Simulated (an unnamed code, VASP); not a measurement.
**Ta: VASP beside the unnamed code**

```
Ta
1.0
    -1.62348    1.62348    1.62348
     1.62348   -1.62348    1.62348
     1.62348    1.62348   -1.62348
Ta
1
Direct
  0.00000 0.00000 0.00000
```

Alike in both runs: functional LDA; k mesh 8 × 8 × 8; occupations gaussian, width 0.1 eV; no spin polarisation.

The unnamed code relaxed the structure, and its values are those at the end. VASP's run is a single point on that final structure, the one shown.

|  | VASP | unnamed code |
| --- | --- | --- |
| version | VASP 6.6.1 | unnamed code |
| potentials or method | VASP PAW LDA potentials, release 64 (Ta_sv_GW), cutoff 500 eV | scalar-relativistic, plane waves, PAW |
| valence electrons in the cell | 13 | 13 |

VASP gave:

- gap on the k mesh at the Fermi level (eV): none
- pressure (GPa): -0.5

Problem. Estimate the unnamed code's values.

Solution. gap on the k mesh at the Fermi level (eV): none; pressure (GPa): 0.0.

LDA's correlation is that of Perdew and Zunger in VASP and of Perdew and Wang (1992) in the unnamed code. A gap of «none» marks a metal or a gap that the smearing closes.

Neither program's run includes spin-orbit coupling.

Run times:

|  | VASP | unnamed code |
| --- | --- | --- |
| wall time | not given | 1.1 s |
| run on | 1 core | 4 threads |
| processor | Intel Xeon 6975P-C (Granite Rapids) | AMD EPYC 7R43 (Zen 3) |
| launch command | `mpirun -np 1 vasp_std > vasp.out` | `dft run input.yaml --threads 4 --pin off --max-ram 10240MiB --backend cpu --events-out ev --progress --plain --runs-dir out` |

Each run was timed once on a host shared with other jobs, which can slow it. The unnamed code's time covers its whole relaxation, of 5 steps. The unnamed code was a development build.
